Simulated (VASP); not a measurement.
# GaP (F-43m) in VASP: a series of runs

GaP is run at these levels: PBE; tasks: relaxation of cell and atoms, single point.

All numbers are computed with VASP 6.6.1; they aren't measurements. Logs are shortened: lines on timing, memory, paths and dates and some standing lists are left out, and cuts for length are marked.

### Step 1. The cell of the first run

It takes space group F-43m (No. 216, cubic). The conventional cell has a = 5.506 Å, b = 5.506 Å, c = 5.506 Å, α = 90.00°, β = 90.00°, γ = 90.00°. Within 3.1 Å of Ga (site symmetry -43m) lie 4 P at 2.38 Å. Within 3.1 Å of P (site symmetry -43m) lie 4 Ga at 2.38 Å.

### Step 2. Relaxation of cell and atoms, PBE, target pressure 30 GPa, at which the enthalpy is minimised

File INCAR:

```
SYSTEM = GaP
PREC = Accurate ; ENCUT = 600
EDIFF = 1E-7 ; ISMEAR = 0
SIGMA = 0.01 ; LREAL = .False.
LASPH = .True. ; NELM = 80
ALGO = Normal ; ISIF = 3
LWAVE = .False. ; LCHARG = .False.
GGA = PE ; IBRION = 2
NSW = 80 ; EDIFFG = -0.001
PSTRESS = 300.0
```

File KPOINTS:

```
Automatic mesh
0
Gamma
  8 8 8
  0 0 0
```

File POSCAR:

```
GaP
1.0
    0.0000000000      2.7530369374      2.7530369374
    2.7530369374      0.0000000000      2.7530369374
    2.7530369374      2.7530369374      0.0000000000
Ga P
1 1
Direct
    0.0000000000      0.0000000000      0.0000000000
    0.7500000000      0.7500000000      0.7500000000
```

Potentials or basis: VASP PAW PBE potentials, release 64 (Ga_d, P).

Command:

```bash
$ cat potpaw_PBE.64/Ga_d/POTCAR potpaw_PBE.64/P/POTCAR > POTCAR
$ mpirun -np 1 vasp_std > vasp.out
```

OUTCAR:

```text
SYSTEM = GaP
   PREC = Accurate
   ENCUT = 600
   EDIFF = 1E-7
   ISMEAR = 0
   LREAL = .False.
   LASPH = .True.
   NELM = 80
   ISIF = 3
   GGA = PE
   IBRION = 2
   NSW = 80
   EDIFFG = -0.001
   PSTRESS = 300.0

 ion  position               nearest neighbor table
   1  0.000  0.000  0.000-   2 2.38   2 2.38   2 2.38   2 2.38
   2  0.750  0.750  0.750-   1 2.38   1 2.38   1 2.38   1 2.38

  LATTYP: Found a face centered cubic cell.
 ALAT       =     5.5060738748

  Lattice vectors:

 A1 = (   0.0000000000,   2.7530369374,   2.7530369374)
 A2 = (   2.7530369374,   0.0000000000,   2.7530369374)
 A3 = (   2.7530369374,   2.7530369374,   0.0000000000)

Analysis of symmetry for initial positions (statically):
=====================================================================
 Subroutine PRICEL returns:
 Original cell was already a primitive cell.

 Routine SETGRP: Setting up the symmetry group for a
 face centered cubic supercell.

 Subroutine GETGRP returns: Found 24 space group operations
 (whereof 24 operations were pure point group operations)
 out of a pool of 48 trial point group operations.

The static configuration has the point symmetry T_d .

Analysis of symmetry for dynamics (positions and initial velocities):
=====================================================================
 Subroutine PRICEL returns:
 Original cell was already a primitive cell.

 Routine SETGRP: Setting up the symmetry group for a
 face centered cubic supercell.

 Subroutine GETGRP returns: Found 24 space group operations
 (whereof 24 operations were pure point group operations)
 out of a pool of 48 trial point group operations.

The dynamic configuration has the point symmetry T_d .

 Subroutine INISYM returns: Found 24 space group operations
 (whereof 24 operations are pure point group operations),
 and found     1 'primitive' translations

----------------------------------------------------------------------------------------

                                     Primitive cell

  volume of cell :      41.7317

  direct lattice vectors                    reciprocal lattice vectors
     0.000000000  2.753036937  2.753036937    -0.181617614  0.181617614  0.181617614
     2.753036937  0.000000000  2.753036937     0.181617614 -0.181617614  0.181617614
     2.753036937  2.753036937  0.000000000     0.181617614  0.181617614 -0.181617614

  length of vectors
     3.893382175  3.893382175  3.893382175     0.314570935  0.314570935  0.314570935

  position of ions in fractional coordinates (direct lattice)
     0.000000000  0.000000000  0.000000000
     0.750000000  0.750000000  0.750000000

  ion indices of the primitive-cell ions
   primitive index   ion index
                 1           1
                 2           2

----------------------------------------------------------------------------------------

 KPOINTS: Automatic mesh

Automatic generation of k-mesh.
 Grid dimensions read from file:
 generate k-points for:    8    8    8

 Generating k-lattice:

  Cartesian coordinates                     Fractional coordinates (reciprocal lattice)
    -0.022702202  0.022702202  0.022702202     0.125000000  0.000000000  0.000000000
     0.022702202 -0.022702202  0.022702202     0.000000000  0.125000000  0.000000000
     0.022702202  0.022702202 -0.022702202     0.000000000  0.000000000  0.125000000

  Length of vectors
     0.039321367  0.039321367  0.039321367

  Shift w.r.t. Gamma in fractional coordinates (k-lattice)
     0.000000000  0.000000000  0.000000000

 Subroutine IBZKPT returns following result:
 ===========================================

 Found     29 irreducible k-points:

 Following reciprocal coordinates:
            Coordinates               Weight
  0.000000  0.000000  0.000000      1.000000
  0.125000  0.000000  0.000000      8.000000
  0.250000  0.000000  0.000000      8.000000
  0.375000  0.000000  0.000000      8.000000
  0.500000  0.000000  0.000000      4.000000
  0.125000  0.125000  0.000000      6.000000
[... 16 lines left out ...]
  0.500000  0.250000  0.125000     48.000000
 -0.375000  0.250000  0.125000     24.000000
 [... further k-points ...]
   k-points           NKPTS =     29   k-points in BZ     NKDIM =     29   number of bands    NBANDS=     13
   number of dos      NEDOS =    301   number of ions     NIONS =      2
   total plane-waves  NPLWV =  32768
   dimension x,y,z NGX =    32 NGY =   32 NGZ =   32
   dimension x,y,z NGXF=    64 NGYF=   64 NGZF=   64
   ions per type =               1   1
   NGX,Y,Z   is equivalent  to a cutoff of  13.66, 13.66, 13.66 a.u.
   NGXF,Y,Z  is equivalent  to a cutoff of  27.33, 27.33, 27.33 a.u.
 SYSTEM =  GaP
   PREC   = accura    normal or accurate (medium, high low for compatibility)
   ISTART =      0    job   : 0-new  1-cont  2-samecut
   ICHARG =      2    charge: 1-file 2-atom 10-const
   ISPIN  =      1    spin polarized calculation?
   LNONCOLLINEAR =      F non collinear calculations
   LSORBIT =      F    spin-orbit coupling
   LASPH  =      T    aspherical Exc in radial PAW
   ENCUT  =  600.0 eV  44.10 Ry    6.64 a.u.   7.78  7.78  7.78*2*pi/ulx,y,z
   NELM   =     80;   NELMIN=  2; NELMDL= -5     # of ELM steps
   EDIFF  = 0.1E-06   stopping-criterion for ELM
   LREAL  =      F    real-space projection
   EDIFFG = -.1E-02   stopping-criterion for IOM
   NSW    =     80    number of steps for IOM
   IBRION =      2    ionic relax: 0-MD 1-quasi-New 2-CG
   NFREE  =      1    steps in history (QN), initial steepest desc. (CG)
   ISIF   =      3    stress and relaxation
   ISYM   =      2    0-nonsym 1-usesym 2-fastsym
   POTIM  = 0.5000    time-step for ionic-motion
   TEBEG  =    0.0;   TEEND  =   0.0 temperature during run
   PSTRESS=  300.0 pullay stress
   NELECT =      18.0000    total number of electrons
   NUPDOWN=      -1.0000    fix difference up-down
   EMIN   =  10.00;   EMAX   =-10.00  energy-range for DOS
   EFERMI =   0.00;   METHOD = LEGACY
   ISMEAR =     0;   SIGMA  =   0.01  broadening in eV -4-tet -1-fermi 0-gaus
   EFERMI_NEDOS =   21; number of points for ismear=-14 and -15
   IALGO  =     38    algorithm
   IMIX   =      4    mixing-type and parameters
     AMIX     =   0.40;   BMIX     =  1.00
     AMIX_MAG =   1.60;   BMIX_MAG =  1.00
  volume/ion in A,a.u.               =      20.87       140.81
  Fermi-wavevector in a.u.,A,eV,Ry     =   1.236926  2.337451 20.816714  1.529985
  Thomas-Fermi vector in A             =   2.371514
   LORBIT       =      0    0 simple, 1 ext, 2 COOP (PROOUT), +10 PAW based schemes
   GGA     = PE    functional components
   LHFCALC =     F    Hartree Fock is set to
   AEXX    =    0.0000 exact exchange contribution
   IVDW    =     0    specifies the selected vdW correction
   LEPSILON=     F    determine dielectric tensor
   LRPA    =     F    only Hartree local field effects (RPA)
 conjugate gradient relaxation of ions
 non-spin polarized calculation
 Gauss-broadening in eV      SIGMA  =   0.01
  energy-cutoff  :      600.00
  volume of cell :       41.73
 maximum number of plane-waves:      1411
   NGX = 15   NGY = 15   NGZ = 15

--------------------------------------- Ionic step        1  -------------------------------------------

 number of electron      17.9999991 magnetization

 Free energy of the ion-electron system (eV)
  ---------------------------------------------------
  ext. energy  EPLUGINS =         0.00000000
  ---------------------------------------------------
  free energy    TOTEN  =        -9.12547965 eV

  energy without entropy =       -9.12547965  energy(sigma->0) =       -9.12547965

 E-fermi :   4.4485     XC(G=0):  -9.6948

 val. band max:        4.3468011428   @ k =   0.0000   0.0000   0.0000
 cond. band min:       5.9224100263   @ k =   0.0000   0.0000   0.0000
 fundamental gap:      1.5756088835
 Fermi energy:         4.4485349188

 k-point     1 :       0.0000    0.0000    0.0000
  band No.  band energies     occupation
      1     -10.1572      2.00000
      2     -10.1572      2.00000
      3     -10.1572      2.00000
      4     -10.0665      2.00000
      5     -10.0665      2.00000
      6      -7.9201      2.00000
      7       4.3468      2.00000
      8       4.3468      2.00000
      9       4.3468      2.00000
     10       5.9224      0.00000
     11       8.2423      0.00000
     12       8.2424      0.00000
[... 867 lines left out ...]
  FREE ENERGIE OF THE ION-ELECTRON SYSTEM (eV)
  ---------------------------------------------------
  free  energy   TOTEN  =        -8.6232584138 eV

  energy  without entropy=       -8.6232584138  energy(sigma->0) =       -8.62325841

  enthalpy is  TOTEN    =        -2.2685686623 eV   P V=        6.3546897515

[... ionic steps 4 to 7 ...]

--------------------------------------- Ionic step        8  -------------------------------------------

 number of electron      18.0000000 magnetization

------------------------ aborting loop because EDIFF is reached ----------------------------------------

  FORCE on cell =-STRESS in cart. coord.  units (eV):
  Direction    XX          YY          ZZ          XY          YZ          ZX
  --------------------------------------------------------------------------------------
  -------------------------------------------------------------------------------------
  Total        6.1758209      6.1758209      6.1758209      0.0000000     -0.0000000      0.0000000
  in kB      299.7947824    299.7947824    299.7947824      0.0000000     -0.0000000      0.0000000
  external PRESSURE =      -0.2052176 kB  Pullay stress =     300.0000000 kB
[... 61 lines left out ...]
  enthalpy is  TOTEN    =        -2.2838440235 eV   P V=        6.1797957906

--------------------------------------- Ionic step       10  -------------------------------------------

 number of electron      18.0000000 magnetization

 Free energy of the ion-electron system (eV)
  ---------------------------------------------------
  ext. energy  EPLUGINS =         0.00000000
  ---------------------------------------------------
  free energy    TOTEN  =        -8.46375794 eV

  energy without entropy =       -8.46375794  energy(sigma->0) =       -8.46375794

 E-fermi :   7.1024     XC(G=0): -10.7956

 val. band max:        6.9922657958   @ k =   0.0000   0.0000   0.0000
 cond. band min:       8.1372260443   @ k =   0.5000   0.5000   0.0000
 fundamental gap:      1.1449602485
 Fermi energy:         7.1023570477

 k-point     1 :       0.0000    0.0000    0.0000
  band No.  band energies     occupation
      1      -8.0923      2.00000
      2      -8.0923      2.00000
      3      -8.0923      2.00000
      4      -7.9124      2.00000
      5      -7.9124      2.00000
      6      -7.2420      2.00000
      7       6.9923      2.00000
      8       6.9923      2.00000
      9       6.9923      2.00000
     10      10.5700      0.00000
     11      10.7427      0.00000
     12      10.7427      0.00000
[... 398 lines left out ...]
  FREE ENERGIE OF THE ION-ELECTRON SYSTEM (eV)
  ---------------------------------------------------
  free  energy   TOTEN  =        -8.4637579386 eV

  energy  without entropy=       -8.4637579386  energy(sigma->0) =       -8.46375794

  enthalpy is  TOTEN    =        -2.2838440400 eV   P V=        6.1799138986

 reached required accuracy - stopping structural energy minimisation
```

Wall time 2.2 min (1 thread of Intel Xeon 8259CL, shared host); peak memory 0.2 GiB.

What came out:

```yaml
Free_energy: -8.4638 eV
Relaxed_volume: 16.50 Å³/atom
Relaxed_cell: a = 3.600 Å, b = 3.600 Å, c = 3.600 Å, α = 60.00°, β = 60.00°, γ = 60.00°
Space_group_after_relaxing_to_0.1_Å: F-43m (No. 216)
Energy_change_on_relaxing_the_run_minimises_the_enthalpy: +330.9 meV/atom
Ionic_steps: 10
Pressure_after_relaxing: 30.0 GPa
Band_gap_on_the_k_mesh: 1.14 eV (least direct gap 3.58 eV)
```

The path:
```csv
step,energy change (eV),largest force (eV/Å),pressure (GPa),volume (Å³)
1,0.0000,0.0000,-0.02,41.73
2,6.4017,0.0000,181.18,22.29
3,0.5022,0.0000,24.89,33.94
4,0.6097,0.0000,28.36,33.29
5,0.6627,0.0000,30.03,33.00
6,0.6602,0.0000,29.94,33.01
7,0.6621,0.0000,30.02,33.00
8,0.6616,0.0000,29.98,33.01
9,0.6618,0.0000,30.02,33.00
10,0.6617,0.0000,30.00,33.00
```

Final structure:
```
CELL_PARAMETERS angstrom
0.00000 2.54593 2.54593
2.54593 0.00000 2.54593
2.54593 2.54593 0.00000
ATOMIC_POSITIONS crystal
Ga 0.00000 0.00000 0.00000
P 0.75000 0.75000 0.75000
```

Levels at points of the mesh, in eV from the valence-band top:
```csv
k point,band 5,band 6,band 7,band 8,band 9,band 10,band 11,band 12,band 13
"(0.00, 0.00, 0.00)",-14.90,-14.23,0.00,0.00,0.00,3.58,3.75,3.75,3.75
"(0.50, 0.00, 0.00)",-14.89,-11.40,-7.99,-1.46,-1.46,2.29,4.57,4.57,8.53
"(0.50, 0.50, 0.00)",-14.86,-10.22,-7.85,-3.49,-3.49,1.14,1.49,12.09,12.09
```

Caveat: the cell is relaxed towards a set pressure, so the run minimises the enthalpy, not the energy; the volume moved by over 15 % at a fixed basis, so the end points are rough. A k mesh can miss the band edges.

### Step 3. Single point, PBE

File INCAR:

```
PREC = Accurate ; ENCUT = 520
EDIFF = 1E-7 ; ISMEAR = 0
SIGMA = 0.05 ; LREAL = F
LASPH = T ; NELM = 80
ALGO = Normal ; ISIF = 2
LWAVE = F ; LCHARG = F
GGA = PE ; ISYM = 0
NBANDS = 26
```

File KPOINTS:

```
regular mesh
0
Gamma
  12 12 8
```

File POSCAR:

```
GaP
1.0
    0.0000000000     -2.7525368121     -2.7525368121
   -2.7525368121      0.0000000000     -2.7525368121
    2.7525368121      2.7525368121     -5.5050736242
Ga P
2 2
Direct
    0.0000000000      0.0000000000      0.0000000000
    0.5000000000      0.5000000000      0.5000000000
    0.3750000000      0.3750000000      0.8750000000
    0.8750000000      0.8750000000      0.3750000000
```

Potentials or basis: VASP PAW PBE potentials, release 64 (Ga_d, P).

Command:

```bash
$ cat potpaw_PBE.64/Ga_d/POTCAR potpaw_PBE.64/P/POTCAR > POTCAR
$ mpirun -np 1 vasp_std > vasp.out
```

It took 30 min on 1 thread of Oxide Virtual Turin-like, shared host; peak memory 0.98 GiB.

The run converged. Its results:

```yaml
Free_energy: -18.2561 eV
Pressure: 0.1 GPa
Band_gap_on_the_k_mesh: 1.58 eV
```

Levels at points of the mesh, in eV from the valence-band top:
```
           k point  band 14  band 15  band 16  band 17  band 18  band 19  band 20  band 21  band 22  band 23
(0.00, 0.00, 0.00)    -1.07    -1.07     0.00     0.00     0.00     1.58     1.58     3.90     3.90     3.90
(0.50, 0.00, 0.00)    -6.01    -3.12    -3.12    -1.95    -1.95     2.47     2.47     4.85     4.85     6.52
(0.00, 0.50, 0.00)    -6.01    -3.12    -3.12    -1.95    -1.95     2.47     2.47     4.85     4.85     6.52
(0.50, 0.50, 0.00)    -6.46    -2.58    -2.58    -1.07    -1.07     1.58     1.72     1.85     4.73     4.73
(0.00, 0.00, 0.50)    -3.81    -0.63    -0.63    -0.63    -0.63     2.05     2.05     4.73     4.73     4.73
(0.50, 0.00, 0.50)    -6.46    -2.58    -2.58    -1.07    -1.07     1.58     1.72     1.85     4.73     4.73
(0.00, 0.50, 0.50)    -6.46    -2.58    -2.58    -1.07    -1.07     1.58     1.72     1.85     4.73     4.73
(0.50, 0.50, 0.50)    -6.01    -3.12    -3.12    -1.95    -1.95     2.47     2.47     4.85     4.85     6.52
```
